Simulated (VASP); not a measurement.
# AlN (P6_3mc) in VASP: notebook

Runs on AlN. Level: PBEsol. Tasks: single point, relaxation of the atoms.

Program: VASP 6.6.1. These are calculated values, not measurements. Logs are shortened: lines on timing, memory, paths and dates and some standing lists are left out, and cuts for length are marked.

## 1. The cell of the first run

It takes space group P6_3mc (No. 186, hexagonal). Conventional cell: a = 3.145 Å, b = 3.145 Å, c = 4.953 Å, α = 90.00°, β = 90.00°, γ = 120.00°. Al (site symmetry 3m) has 4 N at 1.90 to 1.91 Å within 2.5 Å. N (site symmetry 3m) has 4 Al at 1.90 to 1.91 Å within 2.5 Å.

## 2. Single point, PBEsol

INCAR reads:

```
PREC = Accurate
ENCUT = 600
EDIFF = 1E-6
ISMEAR = 0
SIGMA = 0.01
LREAL = F
LASPH = T
NELM = 120
ALGO = Normal
ISIF = 2
LWAVE = F
LCHARG = T
GGA = PS
LELF = T
LVHAR = T
NBANDS = 16
GGA_COMPAT = F
```

KPOINTS reads:

```
regular mesh
0
Gamma
  9 9 4
```

POSCAR reads:

```
AlN
1.0
    3.1449155735      0.0000000000      0.0000000000
   -1.5724577868      2.7235767794      0.0000000000
    0.0000000000      0.0000000000      4.9525117870
Al N
2 2
Direct
    0.3333333333      0.6666666667     -0.0014959011
    0.6666666667      0.3333333333      0.4985040989
    0.3333333333      0.6666666667      0.3834959011
    0.6666666667      0.3333333333      0.8834959011
```

Potentials or basis: VASP PAW PBE potentials, release 64 (Al, N).

Started as:

```
> cat potpaw_PBE.64/Al/POTCAR potpaw_PBE.64/N/POTCAR > POTCAR
> mpirun -np 1 vasp_std > vasp.out
```

OUTCAR:

```text
PREC = Accurate
   ENCUT = 600
   EDIFF = 1E-6
   ISMEAR = 0
   LREAL = F
   LASPH = T
   NELM = 120
   ISIF = 2
   GGA = PS

 ion  position               nearest neighbor table
   1  0.333  0.667  0.999-   4 1.90   4 1.90   4 1.90   3 1.91   2 3.07   2 3.07   2 3.07   2 3.07
                             2 3.07   2 3.07
   2  0.667  0.333  0.499-   3 1.90   3 1.90   3 1.90   4 1.91   1 3.07   1 3.07   1 3.07   1 3.07
                             1 3.07   1 3.07
   3  0.333  0.667  0.383-   2 1.90   2 1.90   2 1.90   1 1.91
   4  0.667  0.333  0.883-   1 1.90   1 1.90   1 1.90   2 1.91

  LATTYP: Found a hexagonal cell.
 ALAT       =     3.1449155735
 C/A-ratio  =     1.5747678026

  Lattice vectors:

 A1 = (   3.1449155735,   0.0000000000,   0.0000000000)
 A2 = (  -1.5724577868,   2.7235767794,   0.0000000000)
 A3 = (   0.0000000000,   0.0000000000,   4.9525117870)

Analysis of symmetry for initial positions (statically):
=====================================================================
 Subroutine PRICEL returns:
 Original cell was already a primitive cell.

 Routine SETGRP: Setting up the symmetry group for a
 hexagonal supercell.

 Subroutine GETGRP returns: Found 12 space group operations
 (whereof  6 operations were pure point group operations)
 out of a pool of 24 trial point group operations.

The static configuration has the point symmetry C_3v.
 The point group associated with its full space group is C_6v.

Analysis of symmetry for dynamics (positions and initial velocities):
=====================================================================
 Subroutine PRICEL returns:
 Original cell was already a primitive cell.

 Routine SETGRP: Setting up the symmetry group for a
 hexagonal supercell.

 Subroutine GETGRP returns: Found 12 space group operations
 (whereof  6 operations were pure point group operations)
 out of a pool of 24 trial point group operations.

The dynamic configuration has the point symmetry C_3v.
 The point group associated with its full space group is C_6v.

 Subroutine INISYM returns: Found 12 space group operations
 (whereof  6 operations are pure point group operations),
 and found     1 'primitive' translations

----------------------------------------------------------------------------------------

                                     Primitive cell

  volume of cell :      42.4203

  direct lattice vectors                    reciprocal lattice vectors
     3.144915574  0.000000000  0.000000000     0.317973560  0.183582120  0.000000000
    -1.572457787  2.723576779  0.000000000     0.000000000  0.367164241  0.000000000
     0.000000000  0.000000000  4.952511787     0.000000000  0.000000000  0.201917743

  length of vectors
     3.144915574  3.144915574  4.952511787     0.367164241  0.367164241  0.201917743

  position of ions in fractional coordinates (direct lattice)
     0.333333333  0.666666667  0.998504099
     0.666666667  0.333333333  0.498504099
     0.333333333  0.666666667  0.383495901
     0.666666667  0.333333333  0.883495901

  ion indices of the primitive-cell ions
   primitive index   ion index
                 1           1
                 2           2
                 3           3
                 4           4

----------------------------------------------------------------------------------------

 KPOINTS: regular mesh

Automatic generation of k-mesh.
 Grid dimensions read from file:
 generate k-points for:    9    9    4

 Generating k-lattice:

  Cartesian coordinates                     Fractional coordinates (reciprocal lattice)
     0.035330396  0.020398013  0.000000000     0.111111111 -0.000000000  0.000000000
     0.000000000  0.040796027  0.000000000     0.000000000  0.111111111  0.000000000
     0.000000000  0.000000000  0.050479436     0.000000000  0.000000000  0.250000000

  Length of vectors
     0.040796027  0.040796027  0.050479436

  Shift w.r.t. Gamma in fractional coordinates (k-lattice)
     0.000000000  0.000000000  0.000000000

 Subroutine IBZKPT returns following result:
 ===========================================

 Found     36 irreducible k-points:

 Following reciprocal coordinates:
            Coordinates               Weight
  0.000000  0.000000  0.000000      1.000000
  0.111111  0.000000  0.000000      6.000000
  0.222222  0.000000  0.000000      6.000000
  0.333333  0.000000  0.000000      6.000000
  0.444444  0.000000  0.000000      6.000000
  0.111111  0.111111  0.000000      6.000000
[... 16 lines left out ...]
  0.333333  0.222222  0.250000     24.000000
  0.333333  0.333333  0.250000      4.000000
 [... further k-points ...]
   k-points           NKPTS =     36   k-points in BZ     NKDIM =     36   number of bands    NBANDS=     16
   number of dos      NEDOS =    301   number of ions     NIONS =      4
   total plane-waves  NPLWV =  31360
   dimension x,y,z NGX =    28 NGY =   28 NGZ =   40
   dimension x,y,z NGXF=    56 NGYF=   56 NGZF=   80
   ions per type =               2   2
   NGX,Y,Z   is equivalent  to a cutoff of  14.80, 14.80, 13.43 a.u.
   NGXF,Y,Z  is equivalent  to a cutoff of  29.60, 29.60, 26.85 a.u.
 SYSTEM =  unknown system
   PREC   = accura    normal or accurate (medium, high low for compatibility)
   ISTART =      0    job   : 0-new  1-cont  2-samecut
   ICHARG =      2    charge: 1-file 2-atom 10-const
   ISPIN  =      1    spin polarized calculation?
   LNONCOLLINEAR =      F non collinear calculations
   LSORBIT =      F    spin-orbit coupling
   LASPH  =      T    aspherical Exc in radial PAW
   ENCUT  =  600.0 eV  44.10 Ry    6.64 a.u.   6.28  6.28  9.89*2*pi/ulx,y,z
   NELM   =    120;   NELMIN=  2; NELMDL= -5     # of ELM steps
   EDIFF  = 0.1E-05   stopping-criterion for ELM
   LREAL  =      F    real-space projection
   EDIFFG = 0.1E-04   stopping-criterion for IOM
   NSW    =      0    number of steps for IOM
   IBRION =     -1    ionic relax: 0-MD 1-quasi-New 2-CG
   NFREE  =      0    steps in history (QN), initial steepest desc. (CG)
   ISIF   =      2    stress and relaxation
   ISYM   =      2    0-nonsym 1-usesym 2-fastsym
   POTIM  = 0.5000    time-step for ionic-motion
   TEBEG  =    0.0;   TEEND  =   0.0 temperature during run
   PSTRESS=    0.0 pullay stress
   NELECT =      16.0000    total number of electrons
   NUPDOWN=      -1.0000    fix difference up-down
   EMIN   =  10.00;   EMAX   =-10.00  energy-range for DOS
   EFERMI =   0.00;   METHOD = LEGACY
   ISMEAR =     0;   SIGMA  =   0.01  broadening in eV -4-tet -1-fermi 0-gaus
   EFERMI_NEDOS =   21; number of points for ismear=-14 and -15
   IALGO  =     38    algorithm
   IMIX   =      4    mixing-type and parameters
     AMIX     =   0.40;   BMIX     =  1.00
     AMIX_MAG =   1.60;   BMIX_MAG =  1.00
  volume/ion in A,a.u.               =      10.61        71.57
  Fermi-wavevector in a.u.,A,eV,Ry     =   1.182833  2.235230 19.035830  1.399094
  Thomas-Fermi vector in A             =   2.319079
   LORBIT       =      0    0 simple, 1 ext, 2 COOP (PROOUT), +10 PAW based schemes
   GGA     = PS    functional components
   LHFCALC =     F    Hartree Fock is set to
   AEXX    =    0.0000 exact exchange contribution
   IVDW    =     0    specifies the selected vdW correction
   LEPSILON=     F    determine dielectric tensor
   LRPA    =     F    only Hartree local field effects (RPA)
 non-spin polarized calculation
 Gauss-broadening in eV      SIGMA  =   0.01
  energy-cutoff  :      600.00
  volume of cell :       42.42
 maximum number of plane-waves:      1434
 NGX is ok and might be reduce to    28

 number of electron      16.0000000 magnetization

 Free energy of the ion-electron system (eV)
  ---------------------------------------------------
  ext. energy  EPLUGINS =         0.00000000
  ---------------------------------------------------
  free energy    TOTEN  =       -31.30438620 eV

  energy without entropy =      -31.30438620  energy(sigma->0) =      -31.30438620

 E-fermi :   6.1328     XC(G=0): -11.0398

 val. band max:        6.0193463731   @ k =   0.0000   0.0000   0.0000
 cond. band min:       9.9250576297   @ k =   0.0000   0.0000   0.0000
 fundamental gap:      3.9057112566
 Fermi energy:         6.1328491294

 k-point     1 :       0.0000    0.0000    0.0000
  band No.  band energies     occupation
      1      -9.1600      2.00000
      2      -6.9547      2.00000
      3      -0.0079      2.00000
      4       4.9682      2.00000
      5       4.9682      2.00000
      6       5.6660      2.00000
[... 8 lines left out ...]
     15      18.7138      0.00000
     16      19.1103      0.00000

 k-point     2 :       0.1111    0.0000    0.0000
  band No.  band energies     occupation
      1      -9.0065      2.00000
      2      -6.8724      2.00000
      3       0.1747      2.00000
      4       4.2735      2.00000
      5       4.7715      2.00000
      6       4.9909      2.00000
[... 8 lines left out ...]
     15      18.6322      0.00000
     16      18.7717      0.00000

 k-point     3 :       0.2222    0.0000    0.0000
  band No.  band energies     occupation
      1      -8.5707      2.00000
      2      -6.6685      2.00000
      3       0.7056      2.00000
      4       2.7999      2.00000
      5       3.7597      2.00000
      6       4.3675      2.00000
[... 8 lines left out ...]
     15      17.8979      0.00000
     16      18.4721      0.00000

 k-point     4 :       0.3333    0.0000    0.0000
  band No.  band energies     occupation
      1      -7.9416      2.00000
      2      -6.4806      2.00000
      3       1.4005      2.00000
      4       1.5224      2.00000
      5       2.6144      2.00000
      6       3.9926      2.00000
[... 8 lines left out ...]
     15      17.8441      0.00000
     16      19.9199      0.00000
[... 324 lines left out ...]
 k-point    22 :       0.2222    0.2222    0.2500
  band No.  band energies     occupation
      1      -7.4491      2.00000
      2      -6.6080      2.00000
      3       1.1249      2.00000
      4       1.4735      2.00000
      5       3.1077      2.00000
      6       3.3608      2.00000
[... 8 lines left out ...]
     15      17.8712      0.00000
     16      20.2640      0.00000

 k-point    23 :       0.3333    0.2222    0.2500
  band No.  band energies     occupation
      1      -6.9695      2.00000
      2      -6.5531      2.00000
      3       0.8304      2.00000
      4       1.3479      2.00000
      5       2.3060      2.00000
      6       3.5119      2.00000
[... 8 lines left out ...]
     15      18.4431      0.00000
     16      20.5030      0.00000

 k-point    24 :       0.3333    0.3333    0.2500
  band No.  band energies     occupation
      1      -6.6669      2.00000
      2      -6.6669      2.00000
      3       1.3303      2.00000
      4       1.4498      2.00000
      5       1.4498      2.00000
      6       3.0036      2.00000
[... 8 lines left out ...]
     15      18.6833      0.00000
     16      20.9564      0.00000

 [... further k-points ...]

------------------------ aborting loop because EDIFF is reached ----------------------------------------

  FORCE on cell =-STRESS in cart. coord.  units (eV):
  Direction    XX          YY          ZZ          XY          YZ          ZX
  --------------------------------------------------------------------------------------
  -------------------------------------------------------------------------------------
  Total       -1.2058538     -1.2058538     -0.0482516      0.0000000      0.0000000      0.0000000
  in kB      -45.5439940    -45.5439940     -1.8224187      0.0000000      0.0000000      0.0000000
  external PRESSURE =     -30.9701355 kB  Pullay stress =       0.0000000 kB

 VOLUME and BASIS-vectors are now :
 -----------------------------------------------------------------------------
  energy-cutoff  :      600.00
  volume of cell :       42.42
      direct lattice vectors                 reciprocal lattice vectors
     3.144915574  0.000000000  0.000000000     0.317973560  0.183582120  0.000000000
    -1.572457787  2.723576779  0.000000000     0.000000000  0.367164241  0.000000000
     0.000000000  0.000000000  4.952511787     0.000000000  0.000000000  0.201917743

 POSITION                                       TOTAL-FORCE (eV/Angst)
 -----------------------------------------------------------------------------------
     -0.00000      1.81572      4.94510        -0.000000      0.000000     -0.001739
      1.57246      0.90786      2.46885        -0.000000      0.000000     -0.001739
     -0.00000      1.81572      1.89927         0.000000      0.000000      0.001739
      1.57246      0.90786      4.37552        -0.000000     -0.000000      0.001739
 -----------------------------------------------------------------------------------
    total drift:                               -0.000000      0.000000     -0.000154

  FREE ENERGIE OF THE ION-ELECTRON SYSTEM (eV)
  ---------------------------------------------------
  free  energy   TOTEN  =       -31.3043861982 eV

  energy  without entropy=      -31.3043861982  energy(sigma->0) =      -31.30438620
```

Wall time 35 s (1 thread of Intel Xeon 8259CL, shared host); peak memory 0.18 GiB.

What came out:

* Free energy: -31.3044 eV
* Pressure: -3.1 GPa
* Band gap on the k mesh: 3.91 eV

Levels at points of the mesh, in eV from the valence-band top:
| k point | band 4 | band 5 | band 6 | band 7 | band 8 | band 9 | band 10 | band 11 | band 12 | band 13 |
| --- | --- | --- | --- | --- | --- | --- | --- | --- | --- | --- |
| (0.00, 0.00, 0.00) | -1.05 | -1.05 | -0.35 | -0.35 | 0.00 | 3.91 | 6.19 | 10.40 | 10.67 | 10.67 |
| (0.00, 0.00, 0.50) | -3.35 | -0.71 | -0.71 | -0.71 | -0.71 | 6.11 | 6.11 | 10.06 | 10.06 | 10.99 |

Caveat: the cell stands under tension; the PAW data sets were made with another functional, which shifts forces and pressure a little.

(Part 1 of 2 ends here.)
